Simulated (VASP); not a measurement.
Here is a VASP 6.6.1 calculation.

The input INCAR:

```
PREC     = Accurate       # precision mode
ENCUT    = 520            # plane-wave cutoff, eV
EDIFF    = 1E-7           # SCF threshold, eV
ISMEAR   = 0              # smearing method
SIGMA    = 0.15           # smearing width, eV
LREAL    = F              # projectors in reciprocal space
LASPH    = T              # aspherical terms in the spheres
NELM     = 80             # most SCF steps
ALGO     = Fast           # electronic algorithm
ISIF     = 2              # what is computed and relaxed
LWAVE    = F              # write WAVECAR
LCHARG   = F              # write CHGCAR
GGA      = PS             # functional
NBANDS   = 21             # bands
```

File KPOINTS:

```
regular mesh
0
Gamma
  18 18 10
```

File POSCAR:

```
Ru
1.0
    2.7972721434      0.0000000000      0.0000000000
   -1.3986360717      2.4225087375      0.0000000000
    0.0000000000      0.0000000000      4.2523798378
Ru
2
Direct
    0.3233090145      0.6466180290      0.2500000000
    0.6766909855      0.3533819710      0.7500000000
```

Potentials or basis: VASP PAW PBE potentials, release 64 (Ru_pv).

Run with:

```bash
$ cat potpaw_PBE.64/Ru_pv/POTCAR > POTCAR
$ mpirun -np 1 vasp_std > vasp.out
```

Q: What does it give for the band gap on the k mesh?

A: Zero (bands 14 and 15 overlap by 2.79 eV).

Q: Predict the pressure.

A: -21.3 GPa.

Q: What does it give for the largest force?

A: 0.641 eV/Å.

Stress tensor (GPa, compression positive):
```
-24.59   0.00   0.00
  0.00 -26.75   0.00
  0.00   0.00 -12.65
```

Caveat: the cell differs from its parent crystal (atoms displaced along a vibrational mode, the cell strained); the stress differs along the axes, from -27 to -13 GPa; the PAW data sets were made with another functional, which shifts forces and pressure a little.

The PBEsol single point behind this (2 atoms in its input) needed 1.7 min on one MPI rank of Intel Xeon 6975P-C (Granite Rapids). The host was shared with other jobs, which can slow a run.
